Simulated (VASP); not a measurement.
# CoSi2 (Immm) in VASP: single point with PBEsol

Aim: the single point of CoSi2 with PBEsol.

All numbers are computed with VASP 6.6.1; they aren't measurements. Logs are shortened: lines on timing, memory, paths and dates and some standing lists are left out, and cuts for length are marked.

**1. The cell of the first run**

The structure is orthorhombic, space group Immm (No. 71). Conventional cell: a = 3.714 Å, b = 3.926 Å, c = 5.253 Å, α = 90.00°, β = 90.00°, γ = 90.00°. Within 3.0 Å of Co (site symmetry mmm) lie 8 Si at 2.29 to 2.35 Å. Within 3.0 Å of Si (site symmetry mm2) lie 4 Co at 2.29 to 2.35 Å and 6 Si at 2.58 to 2.70 Å.

**2. Single point, PBEsol (uniaxial strain along a: +4.5 %)**

INCAR

```
PREC = Accurate ; ENCUT = 600
EDIFF = 1E-6 ; ISMEAR = 0
SIGMA = 0.1 ; LREAL = F
LASPH = T ; NELM = 120
ALGO = Normal ; ISIF = 2
LWAVE = F ; LCHARG = T
GGA = PS ; LELF = T
LVHAR = T ; NBANDS = 34
GGA_COMPAT = F
```

KPOINTS

```
Automatic mesh
0
Gamma
  10 10 8
```

POSCAR

```
CoSi2
1.0
    2.7757853390      2.7757853390      0.0000000000
   -2.6263710564      2.6263710564      0.0000000000
    0.0000000000      0.0000000000      5.2527421128
Co Si
2 4
Direct
    0.0000000000      0.0000000000      0.0000000000
    0.5000000000      0.5000000000      0.5000000000
    0.0000000000      0.5000000000      0.7458879037
    0.5000000000      0.0000000000      0.7541120963
    0.5000000000      0.0000000000      0.2458879037
    0.0000000000      0.5000000000      0.2541120963
```

Potentials or basis: VASP PAW PBE potentials, release 64 (Co_sv, Si).

Launch:

```console
cat potpaw_PBE.64/Co_sv/POTCAR potpaw_PBE.64/Si/POTCAR > POTCAR
mpirun -np 1 vasp_std > vasp.out
```

OUTCAR:

```text
PREC = Accurate
   ENCUT = 600
   EDIFF = 1E-6
   ISMEAR = 0
   LREAL = F
   LASPH = T
   NELM = 120
   ISIF = 2
   GGA = PS

 ion  position               nearest neighbor table
   1  0.000  0.000  0.000-   3 2.29   6 2.29   3 2.29   6 2.29   5 2.35   4 2.35   4 2.35   5 2.35

   2  0.500  0.500  0.500-   4 2.29   5 2.29   4 2.29   5 2.29   3 2.35   6 2.35   3 2.35   6 2.35

   3  0.000  0.500  0.746-   1 2.29   1 2.29   2 2.35   2 2.35   6 2.58   6 2.67   4 2.70   4 2.70
                             4 2.70   4 2.70
   4  0.500  0.000  0.754-   2 2.29   2 2.29   1 2.35   1 2.35   5 2.58   5 2.67   3 2.70   3 2.70
                             3 2.70   3 2.70
   5  0.500  0.000  0.246-   2 2.29   2 2.29   1 2.35   1 2.35   4 2.58   4 2.67   6 2.70   6 2.70
                             6 2.70   6 2.70
   6  0.000  0.500  0.254-   1 2.29   1 2.29   2 2.35   2 2.35   3 2.58   3 2.67   5 2.70   5 2.70
                             5 2.70   5 2.70

  LATTYP: Found a simple orthorhombic cell.
 ALAT       =     3.7142495678
 B/A-ratio  =     1.0568900126
 C/A-ratio  =     1.4142135624

  Lattice vectors:

 A1 = (   2.6263710564,  -2.6263710564,   0.0000000000)
 A2 = (   2.7757853390,   2.7757853390,   0.0000000000)
 A3 = (   0.0000000000,   0.0000000000,   5.2527421128)

Analysis of symmetry for initial positions (statically):
=====================================================================
 Subroutine PRICEL returns following result:

  LATTYP: Found a body centered orthorhombic cell.
 ALAT       =     3.7142495678
 B/A-ratio  =     1.0568900126
 C/A-ratio  =     1.4142135624

  Lattice vectors:

 A1 = (   2.7010781977,   0.0747071413,  -2.6263710564)
 A2 = (  -2.7010781977,  -0.0747071413,  -2.6263710564)
 A3 = (   0.0747071413,   2.7010781977,   2.6263710564)

   2 primitive cells build up your supercell.

 Routine SETGRP: Setting up the symmetry group for a
 simple orthorhombic supercell.

 Subroutine GETGRP returns: Found  8 space group operations
 (whereof  8 operations were pure point group operations)
 out of a pool of  8 trial point group operations.

The static configuration has the point symmetry D_2h.

Analysis of symmetry for dynamics (positions and initial velocities):
=====================================================================
 Subroutine PRICEL returns following result:

  LATTYP: Found a body centered orthorhombic cell.
 ALAT       =     3.7142495678
 B/A-ratio  =     1.0568900126
 C/A-ratio  =     1.4142135624

  Lattice vectors:

 A1 = (   2.7010781977,   0.0747071413,  -2.6263710564)
 A2 = (  -2.7010781977,  -0.0747071413,  -2.6263710564)
 A3 = (   0.0747071413,   2.7010781977,   2.6263710564)

   2 primitive cells build up your supercell.

 Routine SETGRP: Setting up the symmetry group for a
 simple orthorhombic supercell.

 Subroutine GETGRP returns: Found  8 space group operations
 (whereof  8 operations were pure point group operations)
 out of a pool of  8 trial point group operations.

The dynamic configuration has the point symmetry D_2h.

 Subroutine INISYM returns: Found  8 space group operations
 (whereof  8 operations are pure point group operations),
 and found     2 'primitive' translations

----------------------------------------------------------------------------------------

                                     Primitive cell

  volume of cell :      38.2938

  direct lattice vectors                    reciprocal lattice vectors
     2.701078198  0.074707141 -2.626371056     0.180129203  0.180129203 -0.190376755
    -2.701078198 -0.074707141 -2.626371056    -0.190376755  0.190376755 -0.190376755
     0.074707141  2.701078198  2.626371056    -0.010247553  0.370505958  0.000000000

  length of vectors
     3.768186502  3.768186502  3.768186502     0.318019446  0.329742213  0.370647646

  position of ions in fractional coordinates (direct lattice)
     0.000000000  0.000000000  0.000000000
     0.254112096  0.754112096  0.500000000
     0.745887904  0.245887904  0.500000000

  ion indices of the primitive-cell ions
   primitive index   ion index
                 1           1
                 2           5
                 3           4

----------------------------------------------------------------------------------------

 KPOINTS: Automatic mesh

Automatic generation of k-mesh.
 Grid dimensions read from file:
 generate k-points for:   10   10    8

 Generating k-lattice:

  Cartesian coordinates                     Fractional coordinates (reciprocal lattice)
     0.018012920  0.018012920  0.000000000     0.100000000  0.000000000  0.000000000
    -0.019037676  0.019037676  0.000000000     0.000000000  0.100000000  0.000000000
     0.000000000  0.000000000  0.023797094     0.000000000  0.000000000  0.125000000

  Length of vectors
     0.025474116  0.026923339  0.023797094

  Shift w.r.t. Gamma in fractional coordinates (k-lattice)
     0.000000000  0.000000000  0.000000000

 Subroutine IBZKPT returns following result:
 ===========================================

 Found    180 irreducible k-points:

 Following reciprocal coordinates:
            Coordinates               Weight
  0.000000  0.000000  0.000000      1.000000
  0.100000  0.000000  0.000000      2.000000
  0.200000  0.000000  0.000000      2.000000
  0.300000  0.000000  0.000000      2.000000
  0.400000  0.000000  0.000000      2.000000
  0.500000  0.000000  0.000000      1.000000
[... 16 lines left out ...]
  0.400000  0.300000  0.000000      4.000000
  0.500000  0.300000  0.000000      2.000000
 [... further k-points ...]
   k-points           NKPTS =    180   k-points in BZ     NKDIM =    180   number of bands    NBANDS=     34
   number of dos      NEDOS =    301   number of ions     NIONS =      6
   total plane-waves  NPLWV =  40320
   dimension x,y,z NGX =    32 NGY =   30 NGZ =   42
   dimension x,y,z NGXF=    64 NGYF=   60 NGZF=   84
   ions per type =               2   4
   NGX,Y,Z   is equivalent  to a cutoff of  13.55, 13.43, 13.29 a.u.
   NGXF,Y,Z  is equivalent  to a cutoff of  27.10, 26.86, 26.59 a.u.
 SYSTEM =  unknown system
   PREC   = accura    normal or accurate (medium, high low for compatibility)
   ISTART =      0    job   : 0-new  1-cont  2-samecut
   ICHARG =      2    charge: 1-file 2-atom 10-const
   ISPIN  =      1    spin polarized calculation?
   LNONCOLLINEAR =      F non collinear calculations
   LSORBIT =      F    spin-orbit coupling
   LASPH  =      T    aspherical Exc in radial PAW
   ENCUT  =  600.0 eV  44.10 Ry    6.64 a.u.   7.84  7.42 10.49*2*pi/ulx,y,z
   NELM   =    120;   NELMIN=  2; NELMDL= -5     # of ELM steps
   EDIFF  = 0.1E-05   stopping-criterion for ELM
   LREAL  =      F    real-space projection
   EDIFFG = 0.1E-04   stopping-criterion for IOM
   NSW    =      0    number of steps for IOM
   IBRION =     -1    ionic relax: 0-MD 1-quasi-New 2-CG
   NFREE  =      0    steps in history (QN), initial steepest desc. (CG)
   ISIF   =      2    stress and relaxation
   ISYM   =      2    0-nonsym 1-usesym 2-fastsym
   POTIM  = 0.5000    time-step for ionic-motion
   TEBEG  =    0.0;   TEEND  =   0.0 temperature during run
   PSTRESS=    0.0 pullay stress
   NELECT =      50.0000    total number of electrons
   NUPDOWN=      -1.0000    fix difference up-down
   EMIN   =  10.00;   EMAX   =-10.00  energy-range for DOS
   EFERMI =   0.00;   METHOD = LEGACY
   ISMEAR =     0;   SIGMA  =   0.10  broadening in eV -4-tet -1-fermi 0-gaus
   EFERMI_NEDOS =   21; number of points for ismear=-14 and -15
   IALGO  =     38    algorithm
   IMIX   =      4    mixing-type and parameters
     AMIX     =   0.40;   BMIX     =  1.00
     AMIX_MAG =   1.60;   BMIX_MAG =  1.00
  volume/ion in A,a.u.               =      12.76        86.14
  Fermi-wavevector in a.u.,A,eV,Ry     =   1.420187  2.683764 27.442008  2.016931
  Thomas-Fermi vector in A             =   2.541129
   LORBIT       =      0    0 simple, 1 ext, 2 COOP (PROOUT), +10 PAW based schemes
   GGA     = PS    functional components
   LHFCALC =     F    Hartree Fock is set to
   AEXX    =    0.0000 exact exchange contribution
   IVDW    =     0    specifies the selected vdW correction
   LEPSILON=     F    determine dielectric tensor
   LRPA    =     F    only Hartree local field effects (RPA)
 non-spin polarized calculation
 Gauss-broadening in eV      SIGMA  =   0.10
  energy-cutoff  :      600.00
  volume of cell :       76.59
 maximum number of plane-waves:      2592
 NGX is ok and might be reduce to    32
   NGX = 15   NGY = 15   NGZ = 21

 number of electron      50.0000035 magnetization

 Free energy of the ion-electron system (eV)
  ---------------------------------------------------
  ext. energy  EPLUGINS =         0.00000000
  ---------------------------------------------------
  free energy    TOTEN  =       -42.00094217 eV

  energy without entropy =      -41.99111870  energy(sigma->0) =      -41.99603043

 E-fermi :  10.5077     XC(G=0): -12.0141

 val. band max:       10.5004618116   @ k =   0.2000   0.2000   0.3750
 cond. band min:      10.5326718140   @ k =   0.0000   0.3000   0.3750
 fundamental gap:      0.0322100024
 Fermi energy:        10.5076806711

 k-point     1 :       0.0000    0.0000    0.0000
  band No.  band energies     occupation
      1     -83.9532      2.00000
      2     -83.9530      2.00000
      3     -47.4178      2.00000
      4     -47.4173      2.00000
      5     -47.4092      2.00000
      6     -47.4078      2.00000
[... 26 lines left out ...]
     33      15.6911      0.00000
     34      16.1008      0.00000

 k-point     2 :       0.1000    0.0000    0.0000
  band No.  band energies     occupation
      1     -83.9532      2.00000
      2     -83.9530      2.00000
      3     -47.4180      2.00000
      4     -47.4172      2.00000
      5     -47.4088      2.00000
      6     -47.4079      2.00000
[... 26 lines left out ...]
     33      15.4197      0.00000
     34      15.7248      0.00000

 k-point     3 :       0.2000    0.0000    0.0000
  band No.  band energies     occupation
      1     -83.9532      2.00000
      2     -83.9530      2.00000
      3     -47.4185      2.00000
      4     -47.4174      2.00000
      5     -47.4087      2.00000
      6     -47.4080      2.00000
[... 26 lines left out ...]
     33      15.9516      0.00000
     34      16.8723      0.00000

 k-point     4 :       0.3000    0.0000    0.0000
  band No.  band energies     occupation
      1     -83.9532      2.00000
      2     -83.9530      2.00000
      3     -47.4186      2.00000
      4     -47.4181      2.00000
      5     -47.4085      2.00000
      6     -47.4083      2.00000
[... 26 lines left out ...]
     33      16.2746      0.00000
     34      16.8143      0.00000

 k-point     5 :       0.4000    0.0000    0.0000
  band No.  band energies     occupation
      1     -83.9531      2.00000
      2     -83.9531      2.00000
      3     -47.4188      2.00000
      4     -47.4185      2.00000
      5     -47.4083      2.00000
      6     -47.4082      2.00000
[... 621 lines left out ...]
 k-point    22 :       0.3000    0.3000    0.0000
  band No.  band energies     occupation
      1     -83.9531      2.00000
      2     -83.9530      2.00000
      3     -47.4184      2.00000
      4     -47.4178      2.00000
      5     -47.4093      2.00000
      6     -47.4092      2.00000
[... 26 lines left out ...]
     33      17.6552      0.00000
     34      18.0482      0.00000

 k-point    23 :       0.4000    0.3000    0.0000
  band No.  band energies     occupation
      1     -83.9531      2.00000
      2     -83.9530      2.00000
      3     -47.4186      2.00000
      4     -47.4185      2.00000
      5     -47.4092      2.00000
      6     -47.4092      2.00000
[... 26 lines left out ...]
     33      18.8558      0.00000
     34      19.1780      0.00000

 k-point    24 :       0.5000    0.3000    0.0000
  band No.  band energies     occupation
      1     -83.9530      2.00000
      2     -83.9530      2.00000
      3     -47.4184      2.00000
      4     -47.4184      2.00000
      5     -47.4092      2.00000
      6     -47.4092      2.00000
[... 26 lines left out ...]
     33      19.6719      0.00000
     34      19.7044      0.00000

 [... further k-points ...]

------------------------ aborting loop because EDIFF is reached ----------------------------------------

  FORCE on cell =-STRESS in cart. coord.  units (eV):
  Direction    XX          YY          ZZ          XY          YZ          ZX
  --------------------------------------------------------------------------------------
  -------------------------------------------------------------------------------------
  Total       -2.7530476     -2.7530476     -0.9888005     -3.3285609      0.0000000      0.0000000
  in kB      -57.5925450    -57.5925450    -20.6852706    -69.6320299      0.0000000      0.0000000
  external PRESSURE =     -45.2901202 kB  Pullay stress =       0.0000000 kB

 VOLUME and BASIS-vectors are now :
 -----------------------------------------------------------------------------
  energy-cutoff  :      600.00
  volume of cell :       76.59
      direct lattice vectors                 reciprocal lattice vectors
     2.775785339  2.775785339  0.000000000     0.180129203  0.180129203  0.000000000
    -2.626371056  2.626371056  0.000000000    -0.190376755  0.190376755  0.000000000
     0.000000000  0.000000000  5.252742113     0.000000000  0.000000000  0.190376755

 POSITION                                       TOTAL-FORCE (eV/Angst)
 -----------------------------------------------------------------------------------
      0.00000      0.00000      0.00000         0.000000      0.000000      0.000000
      0.07471      2.70108      2.62637         0.000000      0.000000      0.000000
     -1.31319      1.31319      3.91796        -0.000000     -0.000000     -0.181806
      1.38789      1.38789      3.96116        -0.000000     -0.000000      0.181806
      1.38789      1.38789      1.29159        -0.000000     -0.000000     -0.181806
     -1.31319      1.31319      1.33479        -0.000000     -0.000000      0.181806
 -----------------------------------------------------------------------------------
    total drift:                               -0.000000      0.000000     -0.000000

  FREE ENERGIE OF THE ION-ELECTRON SYSTEM (eV)
  ---------------------------------------------------
  free  energy   TOTEN  =       -42.0009421724 eV

  energy  without entropy=      -41.9911186970  energy(sigma->0) =      -41.99603043
```

Wall time 3.6 min (1 thread of Intel Xeon 6975P-C (Granite Rapids), shared host); peak memory 0.52 GiB.

Results:

* Free energy: -42.0009 eV
* Pressure: -4.5 GPa
* Largest force: 0.182 eV/Å
* Band gap on the k mesh: zero (bands 25 and 26 overlap by 2.87 eV)

Forces in eV/Å, atoms in the order of the input:
```
Co   0.000  0.000  0.000
Co   0.000  0.000  0.000
Si   0.000  0.000 -0.182
Si   0.000  0.000  0.182
Si   0.000  0.000 -0.182
Si   0.000  0.000  0.182
```

Caveat: the cell differs from its parent crystal (uniaxial strain along a: +4.5 %); the cell stands under tension; the PAW data sets were made with another functional, which shifts forces and pressure a little; the run has no spin polarisation. Spin polarisation is off, so any magnetic state and its effect on volume and gap are missing.
